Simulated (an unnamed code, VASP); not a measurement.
# Be2ZnO3: VASP beside the unnamed code

```xyz
6
Lattice="5.7740 0.0000 0.0000 -2.8870 5.0004 0.0000 0.0000 0.0000 3.1557" Properties=species:S:1:pos:R:3 pbc="T T T"
Be    0.0000    3.3336    0.0000
Be    2.8870    1.6668    0.0000
Zn    0.0000    0.0000    1.5778
O     0.0000    3.3336    1.5778
O     2.8870    1.6668    1.5778
O     0.0000    0.0000    0.0000
```

Alike in both runs: task relaxation of cell and atoms; functional PBE; k mesh 6 × 6 × 8; occupations gaussian, width 0.02 eV; no spin polarisation.

|  | VASP | unnamed code |
| --- | --- | --- |
| version | VASP 6.6.1 | unnamed code |
| potentials or method | VASP PAW PBE potentials, release 64 (Be, Zn, O_h) | scalar-relativistic, plane waves, PAW |
| plane-wave cutoff (eV) | 1340 | 420 |
| valence electrons in the cell | 34 | 34 |

The unnamed code gave:

```
gap on the k mesh at the Fermi level, each at its own relaxed structure (eV)  : 1.98
relaxed volume (Å³/atom)                                                      : 15.68
relaxed length of the cell vector where the two differ most in proportion (Å) : 5.871
```

**Question.** What did VASP give for the same quantities?

**Answer.** gap on the k mesh at the Fermi level, each at its own relaxed structure (eV): 1.99; relaxed volume (Å³/atom): 15.22; relaxed length of the cell vector where the two differ most in proportion (Å): 5.774.

Run times:

- unnamed code: 12 s of wall time on 1 thread of an AMD EPYC 9R45 (Zen 5), started by `dft run input.yaml --threads 1 --pin off --max-ram 2560MiB --backend cpu --events-out ev --progress --plain --runs-dir out`.

Each time is that of a single run on a host shared with other jobs, which can slow it. The unnamed code's time covers its whole relaxation, of 9 steps. The unnamed code was a development build. These times show the scale of the cost.
